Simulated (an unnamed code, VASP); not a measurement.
One calculation of Cd, two programs

```
Cd
1.0
     3.03730    0.00000    0.00000
    -1.51865    2.63038    0.00000
     0.00000    0.00000    5.72783
Cd
2
Direct
  0.33333 0.66667 0.25000
  0.66667 0.33333 0.75000
```

Change from the starting cell: volume scaled by 1.06, crystal datasets.

Alike in both runs: task electric field gradients; functional PBE; k mesh 14 × 14 × 7; occupations fermi-dirac, width 0.05 eV; no spin polarisation.

```csv
,VASP,unnamed code
version,VASP 6.6.1,unnamed code
potentials or method,"VASP PAW PBE potentials, release 64 (Cd), cutoff 520 eV","all-electron PAW with datasets made for the crystal, scalar-relativistic"
```

The unnamed code gave:

| Quantity | Value |
| --- | --- |
| pressure (GPa) | 0.0 |
| traceless stress, the component that is largest in VASP (GPa) | -0.05 |
| size of Vzz on the site where it differs most (V/Å²) | 69.5 |

Problem. Which values does VASP return?

Solution. Pressure (GPa): 0.2; traceless stress, the component that is largest in VASP (GPa): -0.17; size of Vzz on the site where it differs most (V/Å²): 72.7.

The unnamed code ran all-electron here, and VASP with PAW potentials.

How long it took:

|  | VASP | unnamed code |
| --- | --- | --- |
| wall time | not given | 11 s |
| run on | 1 core | 1 thread |
| processor | Intel Xeon 8259CL | Arm Neoverse V1 |
| launch command | `mpirun -np 1 vasp_std > vasp.out` | `dft run input.yaml --threads 1 --pin off --max-ram 3072MiB --backend cpu --events-out ev --progress --plain --runs-dir out` |

Each time is that of a single run on a host shared with other jobs, which can slow it. A time includes anything else that the run computed. The unnamed code was a development build. These times show the scale of the cost.
